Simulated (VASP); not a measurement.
BN: relaxation of cell and atoms with PBE

The system is BN.

```
B N
1.0
     2.52652    0.00000    0.00000
    -1.26326    2.18803    0.00000
     0.00000    0.00000    3.15798
B N
2 2
Direct
  0.33333 0.66667 0.25000
  0.66667 0.33333 0.75000
  0.66667 0.33333 0.25000
  0.33333 0.66667 0.75000
```

```json
{
  "Program": "VASP 6.6.1",
  "Task": "relaxation of cell and atoms",
  "Functional": "PBE",
  "Potentials or basis": "VASP PAW PBE potentials, release 64 (B_h, N_h)",
  "Cutoff": "1330 eV",
  "k mesh": "12 × 12 × 8",
  "Occupations": "fermi-dirac, width 0.02 eV",
  "Spin": "no spin polarisation",
  "Dipole correction": "no",
  "Further INCAR settings": "ALGO = Normal; EDIFF = 1e-07; IBRION = 2; EDIFFG = -0.005; NSW = 80; ISIF = 3"
}
```

```
Relaxed volume                        : 7.25 Å³/atom
Relaxed cell                          : a = 2.514 Å, b = 2.514 Å, c = 5.299 Å, α = 90.00°, β = 90.00°, γ = 120.00°
Space group after relaxing (to 0.1 Å) : P6_3/mmc (No. 194)
Energy gained by relaxing             : 1889.8 meV/atom
Ionic steps                           : 15
Pressure after relaxing               : 0.0 GPa
Band gap on the k mesh                : 3.78 eV (least direct gap 4.23 eV)
```

Step by step:
```tsv
step	energy change (eV)	largest force (eV/Å)	pressure (GPa)	volume (Å³)
1	0.0000	0.0000	211.78	17.46
2	-2.6376	0.0000	-66.72	35.94
3	-4.7730	0.0000	-19.83	25.90
4	-6.6181	0.0000	17.21	24.72
5	-6.7489	0.0000	58.15	23.86
6	-6.8112	0.0000	46.07	24.09
7	-7.4343	0.0000	23.64	27.35
8	-7.4410	0.0000	20.66	27.92
9	-7.4694	0.0000	-16.11	30.13
10	-7.5589	0.0000	-0.42	29.07
11	-7.5589	0.0000	-0.04	29.05
12	-7.5590	0.0000	0.08	29.03
13	-7.5591	0.0000	0.24	28.99
14	-7.5591	0.0000	-0.30	29.03
15	-7.5591	0.0000	0.00	29.01
```

Final structure:
```
B N
1.0
     2.51421    0.00000    0.00000
    -1.25711    2.17737    0.00000
     0.00000    0.00000    5.29876
B N
2 2
Cartesian
  0.0000 1.4516 1.3247
  1.2571 0.7258 3.9741
  1.2571 0.7258 1.3247
  0.0000 1.4516 3.9741
```

Levels at points of the mesh, in eV from the valence-band top:
| k point | band 4 | band 5 | band 6 | band 7 | band 8 | band 9 | band 10 | band 11 | band 12 |
| --- | --- | --- | --- | --- | --- | --- | --- | --- | --- |
| (0.00, 0.00, 0.00) | -2.32 | -1.90 | -1.90 | -1.61 | -1.61 | 7.10 | 10.73 | 10.73 | 11.96 |
| (0.50, 0.00, 0.00) | -9.09 | -4.75 | -4.32 | -2.97 | -0.39 | 4.04 | 6.93 | 8.88 | 9.57 |
| (0.00, 0.00, 0.50) | -5.49 | -1.76 | -1.76 | -1.76 | -1.76 | 10.35 | 10.35 | 11.03 | 11.03 |
| (0.50, 0.00, 0.50) | -9.37 | -4.54 | -4.54 | -1.25 | -1.25 | 4.37 | 4.37 | 9.48 | 9.48 |

Wall time 12 min on 1 thread of Intel(R) Xeon(R) Platinum 8375C CPU @ 2.90GHz (Ice Lake) (shared host), peak memory 0.22 GiB.

Caveat: the volume moved by over 15 % at a fixed basis, so the end points are rough. A k mesh can miss the band edges.
